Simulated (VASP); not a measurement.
# Al3C in VASP: relaxation of the atoms with r2SCAN

Aim: the relaxation of the atoms of Al3C with r2SCAN.

Program: VASP 6.6.1. These are calculated values, not measurements. Logs are shortened: lines on timing, memory, paths and dates and some standing lists are left out, and cuts for length are marked.

## Step 1: The cell of the first run

The cell holds a slab with vacuum, 4 atoms: a = 2.823 Å, b = 2.823 Å, c = 19.601 Å, α = 90.00°, β = 90.00°, γ = 90.00°.

## Step 2: Relaxation of the atoms, r2SCAN

Input file POSCAR:

```
Al3C
1.0
    2.8227735243      0.0000000000      0.0000000000
    0.0000000000      2.8227735243      0.0000000000
    0.0000000000      0.0000000000     19.6006972839
Al C
3 1
Selective dynamics
Direct
    0.5000000000      0.5000000000      0.2040743726  F F F
    0.0000000000      0.0000000000      0.3086652018  F F F
    0.5000000000      0.5000000000      0.4132861789  F F F
    0.6666666667      0.6666666667      0.5062634437  F F T
```

Input file INCAR.step1:

```
SYSTEM = Al3C
PREC = Accurate ; ENCUT = 520
ISMEAR = 0 ; SIGMA = 0.1
LREAL = .False. ; LASPH = .True.
NELM = 80 ; LDIPOL = .True.
IDIPOL = 3 ; DIPOL = 0.5 0.5 0.358
GGA = PE ; ALGO = Normal
EDIFF = 1E-4 ; LWAVE = .True.
LCHARG = .False.
```

Input file INCAR.step2:

```
SYSTEM = Al3C
PREC = Accurate ; ENCUT = 520
EDIFF = 1E-6 ; ISMEAR = 0
SIGMA = 0.1 ; LREAL = .False.
LASPH = .True. ; NELM = 80
ALGO = Normal ; ISIF = 2
LWAVE = .False. ; LCHARG = .False.
LDIPOL = .True. ; IDIPOL = 3
DIPOL = 0.5 0.5 0.358 ; METAGGA = R2SCAN
LMIXTAU = .True. ; IBRION = 2
NSW = 36 ; EDIFFG = -0.025
ISTART = 1
```

Input file KPOINTS:

```
Automatic mesh
0
Gamma
  9 9 1
  0 0 0
```

Potentials or basis: VASP PAW PBE potentials, release 64 (Al, C).

The run is started by

```bash
$ cat potpaw_PBE.64/Al/POTCAR potpaw_PBE.64/C/POTCAR > POTCAR
$ cp INCAR.step1 INCAR
$ mpirun -np 1 vasp_std > vasp.out
$ cp INCAR.step2 INCAR
$ mpirun -np 1 vasp_std > vasp.out
```

OUTCAR:

```text
SYSTEM = Al3C
   PREC = Accurate
   ENCUT = 520
   EDIFF = 1E-6
   ISMEAR = 0
   LREAL = .False.
   LASPH = .True.
   NELM = 80
   ISIF = 2
   METAGGA = R2SCAN
   IBRION = 2
   NSW = 36
   EDIFFG = -0.025
   ISTART = 1

 ion  position               nearest neighbor table
   1  0.500  0.500  0.204-   2 2.86   2 2.86   2 2.86   2 2.86
   2  0.000  0.000  0.309-   1 2.86   1 2.86   1 2.86   1 2.86   3 2.86   3 2.86   3 2.86   3 2.86

   3  0.500  0.500  0.413-   4 1.94   2 2.86   2 2.86   2 2.86   2 2.86
   4  0.667  0.667  0.506-   3 1.94

  LATTYP: Found a simple tetragonal cell.
 ALAT       =     2.8227735243
 C/A-ratio  =     6.9437725397

  Lattice vectors:

 A1 = (   2.8227735243,   0.0000000000,   0.0000000000)
 A2 = (   0.0000000000,   2.8227735243,   0.0000000000)
 A3 = (   0.0000000000,   0.0000000000,  19.6006972839)

Analysis of symmetry for initial positions (statically):
=====================================================================
 Subroutine PRICEL returns:
 Original cell was already a primitive cell.

 Routine SETGRP: Setting up the symmetry group for a
 simple tetragonal supercell.

 Subroutine GETGRP returns: Found  2 space group operations
 (whereof  2 operations were pure point group operations)
 out of a pool of 16 trial point group operations.

The static configuration has the point symmetry C_1h.

Analysis of symmetry for dynamics (positions and initial velocities):
=====================================================================
 Subroutine PRICEL returns:
 Original cell was already a primitive cell.

 Routine SETGRP: Setting up the symmetry group for a
 simple tetragonal supercell.

 Subroutine GETGRP returns: Found  2 space group operations
 (whereof  2 operations were pure point group operations)
 out of a pool of 16 trial point group operations.

The dynamic configuration has the point symmetry C_1h.

Analysis of constrained symmetry for selective dynamics:
=====================================================================
 Subroutine PRICEL returns:
 Original cell was already a primitive cell.

 Routine SETGRP: Setting up the symmetry group for a
 simple tetragonal supercell.

 Subroutine GETGRP returns: Found  2 space group operations
 (whereof  2 operations were pure point group operations)
 out of a pool of 16 trial point group operations.

The constrained configuration has the point symmetry C_1h.

 Subroutine INISYM returns: Found  2 space group operations
 (whereof  2 operations are pure point group operations),
 and found     1 'primitive' translations

----------------------------------------------------------------------------------------

                                     Primitive cell

  volume of cell :     156.1793

  direct lattice vectors                    reciprocal lattice vectors
     2.822773524  0.000000000  0.000000000     0.354261506  0.000000000  0.000000000
     0.000000000  2.822773524  0.000000000     0.000000000  0.354261506  0.000000000
     0.000000000  0.000000000 19.600697284     0.000000000  0.000000000  0.051018593

  length of vectors
     2.822773524  2.822773524 19.600697284     0.354261506  0.354261506  0.051018593

  position of ions in fractional coordinates (direct lattice)
     0.500000000  0.500000000  0.204074373
     0.000000000  0.000000000  0.308665202
     0.500000000  0.500000000  0.413286179
     0.666666667  0.666666667  0.506263444

  ion indices of the primitive-cell ions
   primitive index   ion index
                 1           1
                 2           2
                 3           3
                 4           4

----------------------------------------------------------------------------------------

 KPOINTS: Automatic mesh

Automatic generation of k-mesh.
 Grid dimensions read from file:
 generate k-points for:    9    9    1

 Generating k-lattice:

  Cartesian coordinates                     Fractional coordinates (reciprocal lattice)
     0.039362390  0.000000000  0.000000000     0.111111111  0.000000000  0.000000000
     0.000000000  0.039362390  0.000000000     0.000000000  0.111111111  0.000000000
     0.000000000  0.000000000  0.051018593     0.000000000  0.000000000  1.000000000

  Length of vectors
     0.039362390  0.039362390  0.051018593

  Shift w.r.t. Gamma in fractional coordinates (k-lattice)
     0.000000000  0.000000000  0.000000000

 Subroutine IBZKPT returns following result:
 ===========================================

 Found     25 irreducible k-points:

 Following reciprocal coordinates:
            Coordinates               Weight
  0.000000  0.000000  0.000000      1.000000
  0.111111  0.000000  0.000000      4.000000
  0.222222  0.000000  0.000000      4.000000
  0.333333  0.000000  0.000000      4.000000
  0.444444  0.000000  0.000000      4.000000
  0.111111  0.111111  0.000000      2.000000
[... 16 lines left out ...]
 -0.333333  0.444444  0.000000      4.000000
  0.444444  0.444444  0.000000      2.000000
   k-points           NKPTS =     25   k-points in BZ     NKDIM =     25   number of bands    NBANDS=     10
   number of dos      NEDOS =    301   number of ions     NIONS =      4
   total plane-waves  NPLWV =  86400
   dimension x,y,z NGX =    24 NGY =   24 NGZ =  150
   dimension x,y,z NGXF=    48 NGYF=   48 NGZF=  300
   ions per type =               3   1
   NGX,Y,Z   is equivalent  to a cutoff of  14.13, 14.13, 12.72 a.u.
   NGXF,Y,Z  is equivalent  to a cutoff of  28.27, 28.27, 25.44 a.u.
 SYSTEM =  Al3C
   PREC   = accura    normal or accurate (medium, high low for compatibility)
   ISTART =      1    job   : 0-new  1-cont  2-samecut
   ICHARG =      0    charge: 1-file 2-atom 10-const
   ISPIN  =      1    spin polarized calculation?
   LNONCOLLINEAR =      F non collinear calculations
   LSORBIT =      F    spin-orbit coupling
   LASPH  =      T    aspherical Exc in radial PAW
   ENCUT  =  520.0 eV  38.22 Ry    6.18 a.u.   5.25  5.25 36.44*2*pi/ulx,y,z
   NELM   =     80;   NELMIN=  2; NELMDL=  0     # of ELM steps
   EDIFF  = 0.1E-05   stopping-criterion for ELM
   LREAL  =      F    real-space projection
   EDIFFG = -.3E-01   stopping-criterion for IOM
   NSW    =     36    number of steps for IOM
   IBRION =      2    ionic relax: 0-MD 1-quasi-New 2-CG
   NFREE  =      1    steps in history (QN), initial steepest desc. (CG)
   ISIF   =      2    stress and relaxation
   ISYM   =      2    0-nonsym 1-usesym 2-fastsym
   POTIM  = 0.5000    time-step for ionic-motion
   TEBEG  =    0.0;   TEEND  =   0.0 temperature during run
   PSTRESS=    0.0 pullay stress
   NELECT =      13.0000    total number of electrons
   NUPDOWN=      -1.0000    fix difference up-down
   EMIN   =  10.00;   EMAX   =-10.00  energy-range for DOS
   EFERMI =   0.00;   METHOD = LEGACY
   ISMEAR =     0;   SIGMA  =   0.10  broadening in eV -4-tet -1-fermi 0-gaus
   EFERMI_NEDOS =   21; number of points for ismear=-14 and -15
   IALGO  =     38    algorithm
   IMIX   =      4    mixing-type and parameters
     AMIX     =   0.40;   BMIX     =  1.00
     AMIX_MAG =   1.60;   BMIX_MAG =  1.00
  volume/ion in A,a.u.               =      39.04       263.49
  Fermi-wavevector in a.u.,A,eV,Ry     =   0.714795  1.350766  6.951648  0.510932
  Thomas-Fermi vector in A             =   1.802788
   LORBIT       =      0    0 simple, 1 ext, 2 COOP (PROOUT), +10 PAW based schemes
   METAGGA = R2SCAN    functional components
   LHFCALC =     F    Hartree Fock is set to
   AEXX    =    0.0000 exact exchange contribution
   IVDW    =     0    specifies the selected vdW correction
   LEPSILON=     F    determine dielectric tensor
   LRPA    =     F    only Hartree local field effects (RPA)
 conjugate gradient relaxation of ions
 non-spin polarized calculation
 Gauss-broadening in eV      SIGMA  =   0.10
  energy-cutoff  :      520.00
  volume of cell :      156.18
 maximum number of plane-waves:      4249
 NGX is ok and might be reduce to    24

--------------------------------------- Ionic step        1  -------------------------------------------

 number of electron      13.0000000 magnetization

 Free energy of the ion-electron system (eV)
  ---------------------------------------------------
  ext. energy  EPLUGINS =         0.00000000
  ---------------------------------------------------
  free energy    TOTEN  =       -24.15636420 eV

  energy without entropy =      -24.14830100  energy(sigma->0) =      -24.15233260

------------------------ aborting loop because EDIFF is reached ----------------------------------------

  FORCE on cell =-STRESS in cart. coord.  units (eV):
  Direction    XX          YY          ZZ          XY          YZ          ZX
  --------------------------------------------------------------------------------------
  -------------------------------------------------------------------------------------
  Total       -3.2749864     -3.2749864     -0.4344784      0.6155527      0.7187769      0.7187812
  in kB      -33.5966901    -33.5966901     -4.4571286      6.3146926      7.3736256      7.3736699
  external PRESSURE =     -23.8835029 kB  Pullay stress =       0.0000000 kB
[... 63 lines left out ...]
--------------------------------------- Ionic step        3  -------------------------------------------

 number of electron      13.0000000 magnetization

 dipolmoment           0.000000      0.000000      0.140157 electrons x Angstroem

 Free energy of the ion-electron system (eV)
  ---------------------------------------------------
  ext. energy  EPLUGINS =         0.00000000
  ---------------------------------------------------
  free energy    TOTEN  =       -24.15685095 eV

  energy without entropy =      -24.14881690  energy(sigma->0) =      -24.15283393

 E-fermi :  -0.9745     XC(G=0):  -5.0219

 val. band max:       -0.9821271558   @ k =  -0.2222   0.2222   0.0000
 cond. band min:      -0.9565411083   @ k =  -0.2222   0.3333   0.0000
 fundamental gap:      0.0255860475
 Fermi energy:        -0.9745423712

 k-point     1 :       0.0000    0.0000    0.0000
  band No.  band energies     occupation
      1     -12.8642      2.00000
      2     -11.7205      2.00000
      3      -9.1667      2.00000
      4      -5.4822      2.00000
      5      -2.8747      2.00000
      6       0.2957      0.00000
      7       1.8202      0.00000
      8       1.8474      0.00000
      9       3.1644      0.00000
     10       4.6760      0.00000
[... 287 lines left out ...]
 k-point    24 :       0.4444    0.4444    0.0000
  band No.  band energies     occupation
      1      -9.2140      2.00000
      2      -4.6111      2.00000
      3      -3.3990      2.00000
      4      -2.7580      2.00000
      5      -2.3395      2.00000
      6      -1.8807      2.00000
      7      -1.4948      2.00000
      8      -0.4937      0.00000
      9      -0.3267      0.00000
     10      -0.0087      0.00000

 [... further k-points ...]

------------------------ aborting loop because EDIFF is reached ----------------------------------------

 vacuum level on the upper side and lower side of the slab       (xc-potential included)         1.527        -1.572

  FORCE on cell =-STRESS in cart. coord.  units (eV):
  Direction    XX          YY          ZZ          XY          YZ          ZX
  --------------------------------------------------------------------------------------
  -------------------------------------------------------------------------------------
  Total       -3.2624521     -3.2624521     -0.2339444      0.6320824      0.7713471      0.7713513
  in kB      -33.4681054    -33.4681054     -2.3999360      6.4842636      7.9129208      7.9129646
  external PRESSURE =     -23.1120489 kB  Pullay stress =       0.0000000 kB
[... 19 lines left out ...]
  FREE ENERGIE OF THE ION-ELECTRON SYSTEM (eV)
  ---------------------------------------------------
  free  energy   TOTEN  =       -24.1568509537 eV

  energy  without entropy=      -24.1488168997  energy(sigma->0) =      -24.15283393

 reached required accuracy - stopping structural energy minimisation

 vacuum level on the upper side and lower side of the slab         6.526         3.345
```

Run time: 5.1 min. Hardware: 1 thread of AMD EPYC 9R45 (Zen 5), shared host; peak memory 0.28 GiB.

Results:

- Free energy: -24.1569 eV
- Energy gained by relaxing: 0.1 meV/atom
- Ionic steps: 3
- Band gap on the k mesh: zero (an odd number of electrons rules out a gap without spin polarisation)

Step by step:
| step | energy change (eV) | largest force on free atoms (eV/Å) | pressure (GPa) |
| --- | --- | --- | --- |
| 1 | 0.0000 | 0.1081 | -2.39 |
| 2 | -0.0004 | 0.0448 | -2.34 |
| 3 | -0.0005 | 0.0051 | -2.31 |

Final structure:
```xyz
4
Lattice="2.8228 0.0000 0.0000 0.0000 2.8228 0.0000 0.0000 0.0000 19.6007" Properties=species:S:1:pos:R:3 pbc="T T T"
Al    1.4114    1.4114    4.0000
Al    0.0000    0.0000    6.0501
Al    1.4114    1.4114    8.1007
C     1.8818    1.8818    9.9147
```

Caveat: the PAW data sets were made with another functional, which shifts forces and pressure a little.

The gap in the log of VASP goes by the Fermi energy; the results here count the filled bands.